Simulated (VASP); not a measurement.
# Ti (Fm-3m) in VASP: further runs

The runs below take Ti through single point, relaxation of cell and atoms, with PBE.

Everything below comes from runs of VASP 6.6.1. Logs are shortened: lines on timing, memory, paths and dates and some standing lists are left out, and cuts for length are marked.

**1. The cell of the first run**

It takes space group Fm-3m (No. 225, cubic). Conventional cell: a = 4.113 Å, b = 4.113 Å, c = 4.113 Å, α = 90.00°, β = 90.00°, γ = 90.00°. Ti (site symmetry m-3m) has 12 Ti at 2.91 Å within 3.8 Å.

This isn't the form of Ti at room conditions, which is hcp.

**2. Single point, PBE**

The input, INCAR:

```
PREC = Accurate ; ENCUT = 520
EDIFF = 1E-6 ; ISMEAR = 0
SIGMA = 0.1 ; LREAL = F
LASPH = T ; NELM = 60
ALGO = Normal ; ISIF = 2
LWAVE = F ; LCHARG = T
GGA = PE ; LELF = T
LVHAR = T ; NBANDS = 12
```

The input, KPOINTS:

```
Automatic mesh
0
Gamma
  14 14 14
```

The input, POSCAR:

```
Ti
1.0
    0.0000000000      2.0563385545      2.0563385545
    2.0563385545      0.0000000000      2.0563385545
    2.0563385545      2.0563385545      0.0000000000
Ti
1
Direct
    0.0000000000      0.0000000000      0.0000000000
```

Potentials or basis: VASP PAW PBE potentials, release 64 (Ti_sv).

Run with:

```sh
> cat potpaw_PBE.64/Ti_sv/POTCAR > POTCAR
> mpirun -np 1 vasp_std > vasp.out
```

OUTCAR:

```text
PREC = Accurate
   ENCUT = 520
   EDIFF = 1E-6
   ISMEAR = 0
   LREAL = F
   LASPH = T
   NELM = 60
   ISIF = 2
   GGA = PE

 ion  position               nearest neighbor table
   1  0.000  0.000  0.000-

  LATTYP: Found a face centered cubic cell.
 ALAT       =     4.1126771090

  Lattice vectors:

 A1 = (   0.0000000000,   2.0563385545,   2.0563385545)
 A2 = (   2.0563385545,   0.0000000000,   2.0563385545)
 A3 = (   2.0563385545,   2.0563385545,   0.0000000000)

Analysis of symmetry for initial positions (statically):
=====================================================================
 Subroutine PRICEL returns:
 Original cell was already a primitive cell.

 Routine SETGRP: Setting up the symmetry group for a
 face centered cubic supercell.

 Subroutine GETGRP returns: Found 48 space group operations
 (whereof 48 operations were pure point group operations)
 out of a pool of 48 trial point group operations.

The static configuration has the point symmetry O_h .

Analysis of symmetry for dynamics (positions and initial velocities):
=====================================================================
 Subroutine PRICEL returns:
 Original cell was already a primitive cell.

 Routine SETGRP: Setting up the symmetry group for a
 face centered cubic supercell.

 Subroutine GETGRP returns: Found 48 space group operations
 (whereof 48 operations were pure point group operations)
 out of a pool of 48 trial point group operations.

The dynamic configuration has the point symmetry O_h .

 Subroutine INISYM returns: Found 48 space group operations
 (whereof 48 operations are pure point group operations),
 and found     1 'primitive' translations

----------------------------------------------------------------------------------------

                                     Primitive cell

  volume of cell :      17.3906

  direct lattice vectors                    reciprocal lattice vectors
     0.000000000  2.056338554  2.056338554    -0.243150623  0.243150623  0.243150623
     2.056338554  0.000000000  2.056338554     0.243150623 -0.243150623  0.243150623
     2.056338554  2.056338554  0.000000000     0.243150623  0.243150623 -0.243150623

  length of vectors
     2.908101873  2.908101873  2.908101873     0.421149232  0.421149232  0.421149232

  position of ions in fractional coordinates (direct lattice)
     0.000000000  0.000000000  0.000000000

  ion indices of the primitive-cell ions
   primitive index   ion index
                 1           1

----------------------------------------------------------------------------------------

 KPOINTS: Automatic mesh

Automatic generation of k-mesh.
 Grid dimensions read from file:
 generate k-points for:   14   14   14

 Generating k-lattice:

  Cartesian coordinates                     Fractional coordinates (reciprocal lattice)
    -0.017367902  0.017367902  0.017367902     0.071428571  0.000000000  0.000000000
     0.017367902 -0.017367902  0.017367902     0.000000000  0.071428571  0.000000000
     0.017367902  0.017367902 -0.017367902     0.000000000  0.000000000  0.071428571

  Length of vectors
     0.030082088  0.030082088  0.030082088

  Shift w.r.t. Gamma in fractional coordinates (k-lattice)
     0.000000000  0.000000000  0.000000000

 Subroutine IBZKPT returns following result:
 ===========================================

 Found    104 irreducible k-points:

 Following reciprocal coordinates:
            Coordinates               Weight
  0.000000  0.000000  0.000000      1.000000
  0.071429  0.000000  0.000000      8.000000
  0.142857  0.000000  0.000000      8.000000
  0.214286  0.000000  0.000000      8.000000
  0.285714  0.000000  0.000000      8.000000
  0.357143  0.000000  0.000000      8.000000
[... 16 lines left out ...]
  0.214286  0.142857  0.000000     24.000000
  0.285714  0.142857  0.000000     24.000000
 [... further k-points ...]
   k-points           NKPTS =    104   k-points in BZ     NKDIM =    104   number of bands    NBANDS=     12
   number of dos      NEDOS =    301   number of ions     NIONS =      1
   total plane-waves  NPLWV =  13824
   dimension x,y,z NGX =    24 NGY =   24 NGZ =   24
   dimension x,y,z NGXF=    48 NGYF=   48 NGZF=   48
   ions per type =               1
   NGX,Y,Z   is equivalent  to a cutoff of  13.72, 13.72, 13.72 a.u.
   NGXF,Y,Z  is equivalent  to a cutoff of  27.44, 27.44, 27.44 a.u.
 SYSTEM =  unknown system
   PREC   = accura    normal or accurate (medium, high low for compatibility)
   ISTART =      0    job   : 0-new  1-cont  2-samecut
   ICHARG =      2    charge: 1-file 2-atom 10-const
   ISPIN  =      1    spin polarized calculation?
   LNONCOLLINEAR =      F non collinear calculations
   LSORBIT =      F    spin-orbit coupling
   LASPH  =      T    aspherical Exc in radial PAW
   ENCUT  =  520.0 eV  38.22 Ry    6.18 a.u.   5.41  5.41  5.41*2*pi/ulx,y,z
   NELM   =     60;   NELMIN=  2; NELMDL= -5     # of ELM steps
   EDIFF  = 0.1E-05   stopping-criterion for ELM
   LREAL  =      F    real-space projection
   EDIFFG = 0.1E-04   stopping-criterion for IOM
   NSW    =      0    number of steps for IOM
   IBRION =     -1    ionic relax: 0-MD 1-quasi-New 2-CG
   NFREE  =      0    steps in history (QN), initial steepest desc. (CG)
   ISIF   =      2    stress and relaxation
   ISYM   =      2    0-nonsym 1-usesym 2-fastsym
   POTIM  = 0.5000    time-step for ionic-motion
   TEBEG  =    0.0;   TEEND  =   0.0 temperature during run
   PSTRESS=    0.0 pullay stress
   NELECT =      12.0000    total number of electrons
   NUPDOWN=      -1.0000    fix difference up-down
   EMIN   =  10.00;   EMAX   =-10.00  energy-range for DOS
   EFERMI =   0.00;   METHOD = LEGACY
   ISMEAR =     0;   SIGMA  =   0.10  broadening in eV -4-tet -1-fermi 0-gaus
   EFERMI_NEDOS =   21; number of points for ismear=-14 and -15
   IALGO  =     38    algorithm
   IMIX   =      4    mixing-type and parameters
     AMIX     =   0.40;   BMIX     =  1.00
     AMIX_MAG =   1.60;   BMIX_MAG =  1.00
  volume/ion in A,a.u.               =      17.39       117.36
  Fermi-wavevector in a.u.,A,eV,Ry     =   1.446652  2.733775 28.474286  2.092801
  Thomas-Fermi vector in A             =   2.564696
   LORBIT       =      0    0 simple, 1 ext, 2 COOP (PROOUT), +10 PAW based schemes
   GGA     = PE    functional components
   LHFCALC =     F    Hartree Fock is set to
   AEXX    =    0.0000 exact exchange contribution
   IVDW    =     0    specifies the selected vdW correction
   LEPSILON=     F    determine dielectric tensor
   LRPA    =     F    only Hartree local field effects (RPA)
 non-spin polarized calculation
 Gauss-broadening in eV      SIGMA  =   0.10
  energy-cutoff  :      520.00
  volume of cell :       17.39
 maximum number of plane-waves:       489
 NGX is ok and might be reduce to    24

 number of electron      12.0000002 magnetization

 Free energy of the ion-electron system (eV)
  ---------------------------------------------------
  ext. energy  EPLUGINS =         0.00000000
  ---------------------------------------------------
  free energy    TOTEN  =        -7.78132700 eV

  energy without entropy =       -7.77137648  energy(sigma->0) =       -7.77635174

 E-fermi :   8.2033     XC(G=0): -11.4932

 val. band max:        8.2017629034   @ k =   0.2857   0.0000   0.0000
 cond. band min:       8.2057291233   @ k =   0.2143   0.1429   0.0000
 fundamental gap:      0.0039662200
 Fermi energy:         8.2032866260

 k-point     1 :       0.0000    0.0000    0.0000
  band No.  band energies     occupation
      1     -48.5099      2.00000
      2     -24.3705      2.00000
      3     -24.3705      2.00000
      4     -24.3705      2.00000
      5       2.1132      2.00000
      6       9.0781      0.00000
      7       9.0781      0.00000
      8       9.0781      0.00000
      9      10.7056      0.00000
     10      10.7056      0.00000
     11      23.4452      0.00000
     12      27.9158      0.00000

 k-point     2 :       0.0714    0.0000    0.0000
  band No.  band energies     occupation
      1     -48.5040      2.00000
      2     -24.4047      2.00000
      3     -24.3749      2.00000
      4     -24.3749      2.00000
      5       2.2780      2.00000
      6       8.9772      0.00000
      7       9.1369      0.00000
      8       9.1369      0.00000
      9      10.6680      0.00000
     10      10.6680      0.00000
     11      23.5722      0.00000
     12      26.6749      0.00000

 k-point     3 :       0.1429    0.0000    0.0000
  band No.  band energies     occupation
      1     -48.4874      2.00000
      2     -24.4994      2.00000
      3     -24.3868      2.00000
      4     -24.3868      2.00000
      5       2.7536      2.00000
      6       8.7181      0.00000
      7       9.2724      0.00000
      8       9.2724      0.00000
      9      10.6049      0.00000
     10      10.6049      0.00000
     11      23.5728      0.00000
     12      24.8988      0.00000

 k-point     4 :       0.2143    0.0000    0.0000
  band No.  band energies     occupation
      1     -48.4632      2.00000
      2     -24.6346      2.00000
      3     -24.4040      2.00000
      4     -24.4040      2.00000
      5       3.4790      2.00000
      6       8.4109      0.00333
      7       9.3537      0.00000
      8       9.3537      0.00000
      9      10.6627      0.00000
     10      10.6627      0.00000
     11      22.0845      0.00000
     12      24.3708      0.00000

 k-point     5 :       0.2857    0.0000    0.0000
  band No.  band energies     occupation
      1     -48.4362      2.00000
      2     -24.7823      2.00000
      3     -24.4230      2.00000
      4     -24.4230      2.00000
      5       4.3289      2.00000
      6       8.2018      1.01719
      7       9.2807      0.00000
      8       9.2807      0.00000
      9      10.9414      0.00000
     10      10.9414      0.00000
     11      20.1346      0.00000
     12      23.9267      0.00000

 k-point     6 :       0.3571    0.0000    0.0000
  band No.  band energies     occupation
      1     -48.4118      2.00000
      2     -24.9134      2.00000
      3     -24.4401      2.00000
      4     -24.4401      2.00000
      5       5.0800      2.00000
      6       8.2573      0.44528
      7       9.1329      0.00000
      8       9.1329      0.00000
      9      11.3264      0.00000
     10      11.3264      0.00000
     11      18.3203      0.00000
     12      23.3296      0.00000

 k-point     7 :       0.4286    0.0000    0.0000
  band No.  band energies     occupation
      1     -48.3948      2.00000
      2     -25.0030      2.00000
      3     -24.4518      2.00000
      4     -24.4518      2.00000
      5       5.5065      2.00000
      6       8.6038      0.00000
      7       9.0114      0.00000
      8       9.0114      0.00000
      9      11.6454      0.00000
     10      11.6454      0.00000
     11      16.9174      0.00000
     12      22.8725      0.00000

 k-point     8 :       0.5000    0.0000    0.0000
  band No.  band energies     occupation
      1     -48.3887      2.00000
      2     -25.0348      2.00000
      3     -24.4560      2.00000
      4     -24.4560      2.00000
      5       5.6225      2.00000
      6       8.8358      0.00000
      7       8.9662      0.00000
      8       8.9662      0.00000
      9      11.7685      0.00000
     10      11.7685      0.00000
     11      16.3549      0.00000
     12      22.7071      0.00000
[... 166 lines left out ...]
 k-point    20 :      -0.1429    0.0714    0.0000
  band No.  band energies     occupation
      1     -48.4754      2.00000
      2     -24.5532      2.00000
      3     -24.4182      2.00000
      4     -24.3863      2.00000
      5       3.1077      2.00000
      6       8.5317      0.00000
      7       9.3284      0.00000
      8       9.3930      0.00000
      9      10.3615      0.00000
     10      10.8123      0.00000
     11      23.3394      0.00000
     12      24.3391      0.00000

 k-point    21 :      -0.0714    0.0714    0.0000
  band No.  band energies     occupation
      1     -48.4945      2.00000
      2     -24.4516      2.00000
      3     -24.3944      2.00000
      4     -24.3763      2.00000
      5       2.5464      2.00000
      6       8.8116      0.00000
      7       9.2263      0.00000
      8       9.2368      0.00000
      9      10.5103      0.00000
     10      10.7256      0.00000
     11      23.7194      0.00000
     12      25.6242      0.00000

 k-point    22 :       0.1429    0.1429    0.0000
  band No.  band energies     occupation
      1     -48.4799      2.00000
      2     -24.4959      2.00000
      3     -24.4150      2.00000
      4     -24.4150      2.00000
      5       2.9606      2.00000
      6       8.4843      0.00007
      7       9.4628      0.00000
      8       9.4628      0.00000
      9      10.1266      0.00000
     10      10.8919      0.00000
     11      24.1008      0.00000
     12      25.5187      0.00000

 k-point    23 :       0.2143    0.1429    0.0000
  band No.  band energies     occupation
      1     -48.4618      2.00000
      2     -24.5833      2.00000
      3     -24.4369      2.00000
      4     -24.4317      2.00000
      5       3.4940      2.00000
      6       8.2057      0.97244
      7       9.5207      0.00000
      8       9.6438      0.00000
      9      10.0482      0.00000
     10      10.9941      0.00000
     11      23.6797      0.00000
     12      24.5457      0.00000

 k-point    24 :       0.2857    0.1429    0.0000
  band No.  band energies     occupation
      1     -48.4383      2.00000
      2     -24.7036      2.00000
      3     -24.4585      2.00000
      4     -24.4519      2.00000
      5       4.2337      2.00000
      6       7.9467      1.99972
      7       9.2232      0.00000
      8       9.7139      0.00000
      9      10.4624      0.00000
     10      11.1980      0.00000
     11      21.7400      0.00000
     12      24.2410      0.00000

 [... further k-points ...]
[... 5 lines left out ...]
  --------------------------------------------------------------------------------------
  -------------------------------------------------------------------------------------
  Total       -0.0266107     -0.0266107     -0.0266107     -0.0000000      0.0000000      0.0000000
  in kB       -2.4516185     -2.4516185     -2.4516185     -0.0000000      0.0000000      0.0000000
  external PRESSURE =      -2.4516185 kB  Pullay stress =       0.0000000 kB

 VOLUME and BASIS-vectors are now :
 -----------------------------------------------------------------------------
  energy-cutoff  :      520.00
  volume of cell :       17.39
      direct lattice vectors                 reciprocal lattice vectors
     0.000000000  2.056338554  2.056338554    -0.243150623  0.243150623  0.243150623
     2.056338554  0.000000000  2.056338554     0.243150623 -0.243150623  0.243150623
     2.056338554  2.056338554  0.000000000     0.243150623  0.243150623 -0.243150623

 POSITION                                       TOTAL-FORCE (eV/Angst)
 -----------------------------------------------------------------------------------
      0.00000      0.00000      0.00000         0.000000      0.000000      0.000000
 -----------------------------------------------------------------------------------
    total drift:                                0.000000     -0.000000     -0.000000

  FREE ENERGIE OF THE ION-ELECTRON SYSTEM (eV)
  ---------------------------------------------------
  free  energy   TOTEN  =        -7.7813270038 eV

  energy  without entropy=       -7.7713764790  energy(sigma->0) =       -7.77635174
```

It took 42 s on 1 thread of Intel Xeon 8259CL, shared host; peak memory 0.15 GiB.

What came out:

```
Free energy            : -7.7813 eV
Pressure               : -0.2 GPa
Band gap on the k mesh : zero (bands 6 and 7 overlap by 1.27 eV)
```

**3. Relaxation of cell and atoms, PBE**

This run uses another cell than the first one, of 16.73 Å³/atom.

The input, INCAR:

```
SYSTEM = Ti
PREC = Accurate ; ENCUT = 600
EDIFF = 1E-7 ; ISMEAR = 0
SIGMA = 0.1 ; LREAL = .False.
LASPH = .True. ; NELM = 60
ALGO = Normal ; ISIF = 3
LWAVE = .False. ; LCHARG = .False.
GGA = PE ; IBRION = 2
NSW = 90 ; EDIFFG = -0.02
```

The input, KPOINTS:

```
regular mesh
0
Gamma
  14 14 14
  0 0 0
```

The input, POSCAR:

```
Ti
1.0
    0.0000000000      2.0300000000      2.0300000000
    2.0300000000      0.0000000000      2.0300000000
    2.0300000000      2.0300000000      0.0000000000
Ti
1
Direct
    0.0000000000      0.0000000000      0.0000000000
```

Potentials or basis: VASP PAW PBE potentials, release 64 (Ti_sv).

Run with:

```sh
> cat potpaw_PBE.64/Ti_sv/POTCAR > POTCAR
> mpirun -np 1 vasp_std > vasp.out
```

Wall time 87 s (1 thread of Intel Xeon 8259CL, shared host); peak memory 0.16 GiB.

Results (log left out):

```yaml
Free_energy: -7.7809 eV
Relaxed_volume: 17.35 Å³/atom
Relaxed_cell: a = 2.906 Å, b = 2.906 Å, c = 2.906 Å, α = 60.00°, β = 60.00°, γ = 60.00°
Space_group_after_relaxing_to_0.1_Å: Fm-3m (No. 225)
Energy_gained_by_relaxing: 7.7 meV/atom
Ionic_steps: 3
Pressure_after_relaxing: 0.0 GPa
Band_gap_on_the_k_mesh: zero (bands 6 and 7 overlap by 1.27 eV)
```

Step by step:
| step | energy change (eV) | largest force (eV/Å) | pressure (GPa) | volume (Å³) |
| --- | --- | --- | --- | --- |
| 1 | 0.0000 | 0.0000 | 4.09 | 16.73 |
| 2 | -0.0042 | 0.0000 | -2.52 | 17.79 |
| 3 | -0.0077 | 0.0000 | -0.01 | 17.35 |

Final structure:
```
CELL_PARAMETERS angstrom
0.00000 2.05473 2.05473
2.05473 0.00000 2.05473
2.05473 2.05473 0.00000
ATOMIC_POSITIONS crystal
Ti 0.00000 0.00000 0.00000
```

Levels at points of the mesh, in eV from the Fermi level:
```tsv
k point	band 2	band 3	band 4	band 5	band 6	band 7	band 8	band 9	band 10
(0.00, 0.00, 0.00)	-32.57	-32.57	-32.57	-6.09	0.88	0.88	0.88	2.51	2.51
(0.50, 0.00, 0.00)	-33.24	-32.65	-32.65	-2.59	0.64	0.76	0.76	3.58	3.58
(0.50, 0.50, 0.00)	-33.19	-32.80	-32.80	-2.57	-1.71	2.85	3.57	3.85	3.85
```

PBE usually gives volumes a little too large and moduli too small. Zero-point motion and thermal expansion aren't in these numbers.
